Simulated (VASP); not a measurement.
A run of VASP 6.6.1:

Contents of INCAR:

```
SYSTEM = Mn3Sn
PREC = Accurate
ENCUT = 600
EDIFF = 1E-6
ISMEAR = 0
SIGMA = 0.1
LREAL = .False.
LASPH = .True.
NELM = 150
ALGO = Normal
ISIF = 4
LWAVE = .False.
LCHARG = .False.
ISPIN = 2
MAGMOM = 3.24 3.24 3.24 3.24 3.24 3.24 -0.14 -0.14
LORBIT = 11
LMAXMIX = 4
GGA = PE
IBRION = 2
NSW = 50
EDIFFG = -0.01
KPAR = 4
```

Contents of KPOINTS:

```
regular mesh
0
Gamma
  6 6 8
  0 0 0
```

File POSCAR:

```
Mn3Sn
1.0
    5.4941509390      0.0000000000      0.0000000000
   -2.7470754695      4.7580742854      0.0000000000
    0.0000000000      0.0000000000      4.3317312908
Mn Sn
6 2
Direct
    0.8510669782      0.7021339564      0.2500000000
    0.1489330218      0.8510669782      0.7500000000
    0.2978660436      0.1489330218      0.2500000000
    0.1489330218      0.2978660436      0.7500000000
    0.8510669782      0.1489330218      0.2500000000
    0.7021339564      0.8510669782      0.7500000000
    0.3333333333      0.6666666667      0.2500000000
    0.6666666667      0.3333333333      0.7500000000
```

Potentials or basis: VASP PAW PBE potentials, release 64 (Mn_pv, Sn_d).

Launch:

```console
$ cat potpaw_PBE.64/Mn_pv/POTCAR potpaw_PBE.64/Sn_d/POTCAR > POTCAR
$ mpirun -np 4 vasp_std > vasp.out
```

Hardware: 4 MPI ranks on Intel(R) Xeon(R) Platinum 8259CL CPU @ 2.50GHz (Skylake/Cascade Lake), with other jobs on the host.

Problem. How long does it take, and how much memory?

Solution. Run time: 13 min on 4 MPI ranks on Intel(R) Xeon(R) Platinum 8259CL CPU @ 2.50GHz (Skylake/Cascade Lake), on a shared host, peak memory 0.67 GiB a rank. Counts: scf iterations 46, k points 35, ion steps 6.
